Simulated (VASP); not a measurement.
A run of VASP 6.6.1:

The input POSCAR:

```
GaSe
1.0
    3.7538614087      0.0000000000      0.0000000000
   -1.8769307043      3.2509393422      0.0000000000
    0.0000000000      0.0000000000     16.1141381679
Ga Se
4 4
Direct
    0.3333333333      0.6666666667      0.1745426764
    0.6666666667      0.3333333333      0.6745426764
    0.3333333333      0.6666666667      0.3254573236
    0.6666666667      0.3333333333      0.8254573236
    0.3333333333      0.6666666667      0.6026786772
    0.6666666667      0.3333333333      0.1026786772
    0.3333333333      0.6666666667      0.8973213228
    0.6666666667      0.3333333333      0.3973213228
```

File INCAR.step1:

```
SYSTEM = GaSe
PREC = Accurate
ENCUT = 550
ISMEAR = 0
SIGMA = 0.01
LREAL = .False.
LASPH = .True.
NELM = 120
NBANDS = 48
GGA = PE
ALGO = Normal
EDIFF = 1E-5
LWAVE = .True.
LCHARG = .False.
GGA_COMPAT = .False.
```

Contents of INCAR.step2:

```
SYSTEM = GaSe
PREC = Accurate
ENCUT = 550
EDIFF = 1E-6
ISMEAR = 0
SIGMA = 0.01
LREAL = .False.
LASPH = .True.
NELM = 120
ALGO = Normal
ISIF = 2
LWAVE = .False.
LCHARG = .True.
METAGGA = R2SCAN
LMIXTAU = .True.
LELF = .True.
LVHAR = .True.
NBANDS = 48
ISTART = 1
GGA_COMPAT = .False.
```

File KPOINTS:

```
Automatic mesh
0
Gamma
  12 12 2
  0 0 0
```

Potentials or basis: VASP PAW PBE potentials, release 64 (Ga_d, Se).

The run is started by

```bash
$ cat potpaw_PBE.64/Ga_d/POTCAR potpaw_PBE.64/Se/POTCAR > POTCAR
$ cp INCAR.step1 INCAR
$ mpirun -np 1 vasp_std > vasp.out
$ cp INCAR.step2 INCAR
$ mpirun -np 1 vasp_std > vasp.out
```

Hardware: 1 thread of Oxide Virtual Turin-like Processor, with other jobs on the host.

Question: How long does it take, and how much memory?

Answer: It took 36 min on 1 thread of Oxide Virtual Turin-like Processor (shared host), peak memory 0.53 GiB. Counts: k points 38.
